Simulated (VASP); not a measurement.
# MgO2 (R-3m) in VASP: further runs

The runs below take MgO2 through single point, with r2SCAN.

All numbers are computed with VASP 6.6.1; they aren't measurements. Logs are shortened: lines on timing, memory, paths and dates and some standing lists are left out, and cuts for length are marked.

**1. The cell of the first run**

The structure is trigonal, space group R-3m (No. 166). The conventional cell has a = 3.338 Å, b = 3.338 Å, c = 9.643 Å, α = 90.00°, β = 90.00°, γ = 120.00°. Within 2.8 Å of Mg (site symmetry -3m) lie 6 O at 2.14 Å. O (site symmetry 3m) has 1 O at 1.37 Å within 1.8 Å.

**2. Single point, r2SCAN (strain +0.040 along x and y, -0.080 along z)**

Input file POSCAR:

```
MgO2
1.0
    1.6689514567      0.9635695728      3.2144605649
   -1.6689514567      0.9635695728      3.2144605649
    0.0000000000     -1.9271391455      3.2144605649
Mg O
1 2
Direct
    0.0000000000      0.0000000000      0.0000000000
    0.4287860000      0.4287860000      0.4287860000
    0.5712140000      0.5712140000      0.5712140000
```

Input file INCAR.step1:

```
SYSTEM = MgO2
ALGO     = Normal         ! electronic algorithm
EDIFF    = 1E-5           ! SCF threshold, eV
ENCUT    = 920            ! plane-wave cutoff, eV
GGA      = PE             ! functional
GGA_COMPAT= .FALSE.      
ISMEAR   = 0              ! smearing method
LASPH    = .TRUE.         ! aspherical terms in the spheres
LCHARG   = .FALSE.        ! write CHGCAR
LREAL    = .FALSE.        ! projectors in reciprocal space
LWAVE    = .TRUE.         ! write WAVECAR
NBANDS   = 18             ! bands
NELM     = 120            ! most SCF steps
PREC     = Accurate       ! precision mode
SIGMA    = 0.05           ! smearing width, eV
```

Input file INCAR.step2:

```
SYSTEM = MgO2
ALGO     = Normal         ! electronic algorithm
EDIFF    = 1E-6           ! SCF threshold, eV
ENCUT    = 920            ! plane-wave cutoff, eV
GGA_COMPAT= .FALSE.      
ISIF     = 2              ! what is computed and relaxed
ISMEAR   = 0              ! smearing method
ISTART   = 1            
LASPH    = .TRUE.         ! aspherical terms in the spheres
LCHARG   = .FALSE.        ! write CHGCAR
LMIXTAU  = .TRUE.       
LREAL    = .FALSE.        ! projectors in reciprocal space
LWAVE    = .FALSE.        ! write WAVECAR
METAGGA  = R2SCAN         ! meta-GGA
NBANDS   = 18             ! bands
NELM     = 120            ! most SCF steps
PREC     = Accurate       ! precision mode
SIGMA    = 0.05           ! smearing width, eV
```

Input file KPOINTS:

```
k-points
0
G
  12 12 12
  0 0 0
```

Potentials or basis: VASP PAW PBE potentials, release 64 (Mg_sv, O).

Command:

```sh
> cat potpaw_PBE.64/Mg_sv/POTCAR potpaw_PBE.64/O/POTCAR > POTCAR
> cp INCAR.step1 INCAR
> mpirun -np 1 vasp_std > vasp.out
> cp INCAR.step2 INCAR
> mpirun -np 1 vasp_std > vasp.out
```

OUTCAR:

```text
SYSTEM = MgO2
   EDIFF = 1E-6
   ENCUT = 920
   ISIF = 2
   ISMEAR = 0
   ISTART = 1
   LASPH = .TRUE.
   LREAL = .FALSE.
   METAGGA = R2SCAN
   NELM = 120
   PREC = Accurate

 ion  position               nearest neighbor table
   1  0.000  0.000  0.000-
   2  0.429  0.429  0.429-   3 1.37
   3  0.571  0.571  0.571-   2 1.37

  LATTYP: Found a trigonal (rhomboedric) cell.
 ALAT       =     3.7478823367
 COS(alpha) =     0.6034065752

  Lattice vectors:

 A1 = (   1.6689514567,   0.9635695728,   3.2144605649)
 A2 = (  -1.6689514567,   0.9635695728,   3.2144605649)
 A3 = (   0.0000000000,  -1.9271391455,   3.2144605649)

Analysis of symmetry for initial positions (statically):
=====================================================================
 Subroutine PRICEL returns:
 Original cell was already a primitive cell.

 Routine SETGRP: Setting up the symmetry group for a
 trigonal (rhombohedral) supercell.

 Subroutine GETGRP returns: Found 12 space group operations
 (whereof 12 operations were pure point group operations)
 out of a pool of 12 trial point group operations.

The static configuration has the point symmetry D_3d.

Analysis of symmetry for dynamics (positions and initial velocities):
=====================================================================
 Subroutine PRICEL returns:
 Original cell was already a primitive cell.

 Routine SETGRP: Setting up the symmetry group for a
 trigonal (rhombohedral) supercell.

 Subroutine GETGRP returns: Found 12 space group operations
 (whereof 12 operations were pure point group operations)
 out of a pool of 12 trial point group operations.

The dynamic configuration has the point symmetry D_3d.

 Subroutine INISYM returns: Found 12 space group operations
 (whereof 12 operations are pure point group operations),
 and found     1 'primitive' translations

----------------------------------------------------------------------------------------

                                     Primitive cell

  volume of cell :      31.0160

  direct lattice vectors                    reciprocal lattice vectors
     1.668951457  0.963569573  3.214460565     0.299589301  0.172967963  0.103698063
    -1.668951457  0.963569573  3.214460565    -0.299589301  0.172967963  0.103698063
     0.000000000 -1.927139145  3.214460565     0.000000000 -0.345935927  0.103698063

  length of vectors
     3.747882337  3.747882337  3.747882337     0.361143952  0.361143952  0.361143952

  position of ions in fractional coordinates (direct lattice)
     0.000000000  0.000000000  0.000000000
     0.428786000  0.428786000  0.428786000
     0.571214000  0.571214000  0.571214000

  ion indices of the primitive-cell ions
   primitive index   ion index
                 1           1
                 2           2
                 3           3

----------------------------------------------------------------------------------------

 KPOINTS: k-points

Automatic generation of k-mesh.
 Grid dimensions read from file:
 generate k-points for:   12   12   12

 Generating k-lattice:

  Cartesian coordinates                     Fractional coordinates (reciprocal lattice)
     0.024965775  0.014413997  0.008641505     0.083333333  0.000000000  0.000000000
    -0.024965775  0.014413997  0.008641505     0.000000000  0.083333333  0.000000000
     0.000000000 -0.028827994  0.008641505     0.000000000  0.000000000  0.083333333

  Length of vectors
     0.030095329  0.030095329  0.030095329

  Shift w.r.t. Gamma in fractional coordinates (k-lattice)
     0.000000000  0.000000000  0.000000000

 Subroutine IBZKPT returns following result:
 ===========================================

 Found    189 irreducible k-points:

 Following reciprocal coordinates:
            Coordinates               Weight
  0.000000  0.000000  0.000000      1.000000
  0.083333 -0.000000  0.000000      6.000000
  0.166667 -0.000000  0.000000      6.000000
  0.250000  0.000000 -0.000000      6.000000
  0.333333  0.000000  0.000000      6.000000
  0.416667  0.000000 -0.000000      6.000000
[... 16 lines left out ...]
  0.500000  0.166667  0.000000     12.000000
 -0.416667  0.166667  0.000000     12.000000
 [... further k-points ...]
   k-points           NKPTS =    189   k-points in BZ     NKDIM =    189   number of bands    NBANDS=     18
   number of dos      NEDOS =    301   number of ions     NIONS =      3
   total plane-waves  NPLWV =  64000
   dimension x,y,z NGX =    40 NGY =   40 NGZ =   40
   dimension x,y,z NGXF=    80 NGYF=   80 NGZF=   80
   ions per type =               1   2
   NGX,Y,Z   is equivalent  to a cutoff of  17.74, 17.74, 17.74 a.u.
   NGXF,Y,Z  is equivalent  to a cutoff of  35.49, 35.49, 35.49 a.u.
 SYSTEM =  MgO2
   PREC   = accura    normal or accurate (medium, high low for compatibility)
   ISTART =      1    job   : 0-new  1-cont  2-samecut
   ICHARG =      0    charge: 1-file 2-atom 10-const
   ISPIN  =      1    spin polarized calculation?
   LNONCOLLINEAR =      F non collinear calculations
   LSORBIT =      F    spin-orbit coupling
   LASPH  =      T    aspherical Exc in radial PAW
   ENCUT  =  920.0 eV  67.62 Ry    8.22 a.u.   9.27  9.27  9.27*2*pi/ulx,y,z
   NELM   =    120;   NELMIN=  2; NELMDL=  0     # of ELM steps
   EDIFF  = 0.1E-05   stopping-criterion for ELM
   LREAL  =      F    real-space projection
   EDIFFG = 0.1E-04   stopping-criterion for IOM
   NSW    =      0    number of steps for IOM
   IBRION =     -1    ionic relax: 0-MD 1-quasi-New 2-CG
   NFREE  =      0    steps in history (QN), initial steepest desc. (CG)
   ISIF   =      2    stress and relaxation
   ISYM   =      2    0-nonsym 1-usesym 2-fastsym
   POTIM  = 0.5000    time-step for ionic-motion
   TEBEG  =    0.0;   TEEND  =   0.0 temperature during run
   PSTRESS=    0.0 pullay stress
   NELECT =      22.0000    total number of electrons
   NUPDOWN=      -1.0000    fix difference up-down
   EMIN   =  10.00;   EMAX   =-10.00  energy-range for DOS
   EFERMI =   0.00;   METHOD = LEGACY
   ISMEAR =     0;   SIGMA  =   0.05  broadening in eV -4-tet -1-fermi 0-gaus
   EFERMI_NEDOS =   21; number of points for ismear=-14 and -15
   IALGO  =     38    algorithm
   IMIX   =      4    mixing-type and parameters
     AMIX     =   0.40;   BMIX     =  1.00
     AMIX_MAG =   1.60;   BMIX_MAG =  1.00
  volume/ion in A,a.u.               =      10.34        69.77
  Fermi-wavevector in a.u.,A,eV,Ry     =   1.460003  2.759005 29.002289  2.131608
  Thomas-Fermi vector in A             =   2.576503
   LORBIT       =      0    0 simple, 1 ext, 2 COOP (PROOUT), +10 PAW based schemes
   METAGGA = R2SCAN    functional components
   LHFCALC =     F    Hartree Fock is set to
   AEXX    =    0.0000 exact exchange contribution
   IVDW    =     0    specifies the selected vdW correction
   LEPSILON=     F    determine dielectric tensor
   LRPA    =     F    only Hartree local field effects (RPA)
 non-spin polarized calculation
 Gauss-broadening in eV      SIGMA  =   0.05
  energy-cutoff  :      920.00
  volume of cell :       31.02
 maximum number of plane-waves:      1984
 NGX is ok and might be reduce to    40

 number of electron      22.0000002 magnetization

 Free energy of the ion-electron system (eV)
  ---------------------------------------------------
  ext. energy  EPLUGINS =         0.00000000
  ---------------------------------------------------
  free energy    TOTEN  =       -21.12735174 eV

  energy without entropy =      -21.12735174  energy(sigma->0) =      -21.12735174

 E-fermi :   3.3533     XC(G=0): -10.9735

 val. band max:        2.9557528728   @ k =   0.5000   0.5000   0.0000
 cond. band min:       6.2888885984   @ k =   0.2500   0.2500   0.2500
 fundamental gap:      3.3331357256
 Fermi energy:         3.3533352395

 k-point     1 :       0.0000    0.0000    0.0000
  band No.  band energies     occupation
      1     -74.0577      2.00000
      2     -39.2389      2.00000
      3     -39.1334      2.00000
      4     -39.1334      2.00000
      5     -21.2642      2.00000
      6     -12.0176      2.00000
[... 10 lines left out ...]
     17      19.1550      0.00000
     18      19.4390      0.00000

 k-point     2 :       0.0833   -0.0000    0.0000
  band No.  band energies     occupation
      1     -74.0576      2.00000
      2     -39.2388      2.00000
      3     -39.1349      2.00000
      4     -39.1337      2.00000
      5     -21.2407      2.00000
      6     -12.0524      2.00000
[... 10 lines left out ...]
     17      19.1928      0.00000
     18      19.3345      0.00000

 k-point     3 :       0.1667   -0.0000    0.0000
  band No.  band energies     occupation
      1     -74.0575      2.00000
      2     -39.2385      2.00000
      3     -39.1391      2.00000
      4     -39.1345      2.00000
      5     -21.1759      2.00000
      6     -12.1463      2.00000
[... 10 lines left out ...]
     17      18.6943      0.00000
     18      19.7195      0.00000

 k-point     4 :       0.2500    0.0000   -0.0000
  band No.  band energies     occupation
      1     -74.0572      2.00000
      2     -39.2381      2.00000
      3     -39.1447      2.00000
      4     -39.1355      2.00000
      5     -21.0855      2.00000
      6     -12.2726      2.00000
[... 375 lines left out ...]
      4     -39.1392      2.00000
      5     -20.9208      2.00000
      6     -12.6381      2.00000
[... 10 lines left out ...]
     17      18.7042      0.00000
     18      20.6504      0.00000

 k-point    23 :       0.5000    0.1667    0.0000
  band No.  band energies     occupation
      1     -74.0565      2.00000
      2     -39.2378      2.00000
      3     -39.1528      2.00000
      4     -39.1406      2.00000
      5     -20.8747      2.00000
      6     -12.6469      2.00000
[... 10 lines left out ...]
     17      18.8665      0.00000
     18      20.1817      0.00000

 k-point    24 :      -0.4167    0.1667    0.0000
  band No.  band energies     occupation
      1     -74.0565      2.00000
      2     -39.2375      2.00000
      3     -39.1538      2.00000
      4     -39.1411      2.00000
      5     -20.8704      2.00000
      6     -12.5902      2.00000
[... 10 lines left out ...]
     17      19.0534      0.00000
     18      19.7917      0.00000

 [... further k-points ...]
[... 5 lines left out ...]
  --------------------------------------------------------------------------------------
  -------------------------------------------------------------------------------------
  Total       -2.5557096     -2.5557096      8.3360605      0.0000000      0.0000000     -0.0000000
  in kB     -132.0188508   -132.0188508    430.6111827      0.0000000      0.0000000     -0.0000000
  external PRESSURE =      55.5244937 kB  Pullay stress =       0.0000000 kB

 VOLUME and BASIS-vectors are now :
 -----------------------------------------------------------------------------
  energy-cutoff  :      920.00
  volume of cell :       31.02
      direct lattice vectors                 reciprocal lattice vectors
     1.668951457  0.963569573  3.214460565     0.299589301  0.172967963  0.103698063
    -1.668951457  0.963569573  3.214460565    -0.299589301  0.172967963  0.103698063
     0.000000000 -1.927139145  3.214460565     0.000000000 -0.345935927  0.103698063

 POSITION                                       TOTAL-FORCE (eV/Angst)
 -----------------------------------------------------------------------------------
      0.00000      0.00000      0.00000         0.000000      0.000000      0.000000
      0.00000      0.00000      4.13495         0.000000     -0.000000     -4.030733
      0.00000      0.00000      5.50843         0.000000      0.000000      4.030733
 -----------------------------------------------------------------------------------
    total drift:                               -0.000000     -0.000000      0.000000

  FREE ENERGIE OF THE ION-ELECTRON SYSTEM (eV)
  ---------------------------------------------------
  free  energy   TOTEN  =       -21.1273517401 eV

  energy  without entropy=      -21.1273517401  energy(sigma->0) =      -21.12735174
```

Wall time 12 min (1 thread of AMD EPYC 9R45 (Zen 5), shared host); peak memory 0.37 GiB.

What came out:

```
Free energy            : -21.1274 eV
Pressure               : 5.6 GPa
Largest force          : 4.031 eV/Å
Band gap on the k mesh : 3.33 eV (least direct gap 3.63 eV)
```

Forces in eV/Å, atoms in the order of the input:
```
Mg   0.000  0.000  0.000
O    0.000  0.000 -4.031
O    0.000  0.000  4.031
```

Levels at points of the mesh, in eV from the valence-band top:
| k point | band 7 | band 8 | band 9 | band 10 | band 11 | band 12 | band 13 | band 14 | band 15 | band 16 |
| --- | --- | --- | --- | --- | --- | --- | --- | --- | --- | --- |
| (0.00, 0.00, 0.00) | -8.42 | -4.82 | -4.82 | -1.07 | -1.07 | 3.89 | 6.95 | 13.99 | 13.99 | 14.26 |
| (0.50, 0.00, 0.00) | -7.41 | -7.17 | -5.04 | -1.54 | -0.77 | 6.44 | 8.06 | 9.46 | 13.20 | 15.32 |
| (0.50, 0.50, 0.00) | -6.69 | -6.42 | -5.88 | -2.04 | 0.00 | 5.95 | 6.90 | 10.18 | 13.42 | 14.28 |
| (0.50, 0.50, 0.50) | -5.50 | -5.43 | -5.43 | -0.04 | -0.04 | 4.02 | 4.80 | 10.67 | 13.12 | 13.12 |

Caveat: the cell differs from its parent crystal (strain +0.040 along x and y, -0.080 along z); the stress differs along the axes, from -13 to 43 GPa; the PAW data sets were made with another functional, which shifts forces and pressure a little. A k mesh can miss the band edges.

**3. Single point, r2SCAN (strain +0.040 along x and y, +0.000 along z)**

Input file POSCAR:

```
MgO2
1.0
    1.6689514567      0.9635695728      3.4939788749
   -1.6689514567      0.9635695728      3.4939788749
    0.0000000000     -1.9271391455      3.4939788749
Mg O
1 2
Direct
    0.0000000000      0.0000000000      0.0000000000
    0.4287860000      0.4287860000      0.4287860000
    0.5712140000      0.5712140000      0.5712140000
```

Input file INCAR.step1:

```
ALGO     = Normal         # electronic algorithm
EDIFF    = 1E-5           # SCF threshold, eV
ENCUT    = 920            # plane-wave cutoff, eV
GGA      = PE             # functional
GGA_COMPAT= F            
ISMEAR   = 0              # smearing method
LASPH    = T              # aspherical terms in the spheres
LCHARG   = F              # write CHGCAR
LREAL    = F              # projectors in reciprocal space
LWAVE    = T              # write WAVECAR
NBANDS   = 18             # bands
NELM     = 120            # most SCF steps
PREC     = Accurate       # precision mode
SIGMA    = 0.05           # smearing width, eV
```

Input file INCAR.step2:

```
ALGO     = Normal         # electronic algorithm
EDIFF    = 1E-6           # SCF threshold, eV
ENCUT    = 920            # plane-wave cutoff, eV
GGA_COMPAT= F            
ISIF     = 2              # what is computed and relaxed
ISMEAR   = 0              # smearing method
ISTART   = 1            
LASPH    = T              # aspherical terms in the spheres
LCHARG   = F              # write CHGCAR
LMIXTAU  = T            
LREAL    = F              # projectors in reciprocal space
LWAVE    = F              # write WAVECAR
METAGGA  = R2SCAN         # meta-GGA
NBANDS   = 18             # bands
NELM     = 120            # most SCF steps
PREC     = Accurate       # precision mode
SIGMA    = 0.05           # smearing width, eV
```

Input file KPOINTS:

```
k-points
0
Gamma
  12 12 12
```

Potentials or basis: VASP PAW PBE potentials, release 64 (Mg_sv, O).

Command:

```sh
> cat potpaw_PBE.64/Mg_sv/POTCAR potpaw_PBE.64/O/POTCAR > POTCAR
> cp INCAR.step1 INCAR
> mpirun -np 1 vasp_std > vasp.out
> cp INCAR.step2 INCAR
> mpirun -np 1 vasp_std > vasp.out
```

Wall time 8.4 min (1 thread of Intel Xeon 6975P-C (Granite Rapids), shared host); peak memory 0.42 GiB.

Results (log left out):

| Quantity | Value |
| --- | --- |
| Free energy | -21.4104 eV |
| Pressure | -11.0 GPa |
| Largest force | 0.400 eV/Å |
| Band gap on the k mesh | 3.01 eV |

Forces in eV/Å, atoms in the order of the input:
```
Mg   0.000  0.000  0.000
O    0.000  0.000 -0.400
O    0.000  0.000  0.400
```

Stress tensor (GPa, compression positive):
```
-13.78   0.00   0.00
  0.00 -13.78   0.00
  0.00   0.00  -5.41
```

Levels at points of the mesh, in eV from the valence-band top:
```tsv
k point	band 7	band 8	band 9	band 10	band 11	band 12	band 13	band 14	band 15	band 16
(0.00, 0.00, 0.00)	-7.21	-3.48	-3.48	-0.78	-0.78	4.61	5.59	12.74	14.85	15.00
(0.50, 0.00, 0.00)	-6.32	-5.84	-3.73	-1.21	-0.90	4.95	8.77	10.06	12.98	14.49
(0.50, 0.50, 0.00)	-5.72	-5.19	-4.42	-1.91	-0.06	4.27	8.01	10.91	12.73	13.31
(0.50, 0.50, 0.50)	-4.75	-3.97	-3.97	0.00	0.00	3.01	5.19	9.78	14.12	14.12
```

Caveat: the cell differs from its parent crystal (strain +0.040 along x and y, +0.000 along z); the stress differs along the axes, from -14 to -5 GPa; the PAW data sets were made with another functional, which shifts forces and pressure a little. A k mesh can miss the band edges.
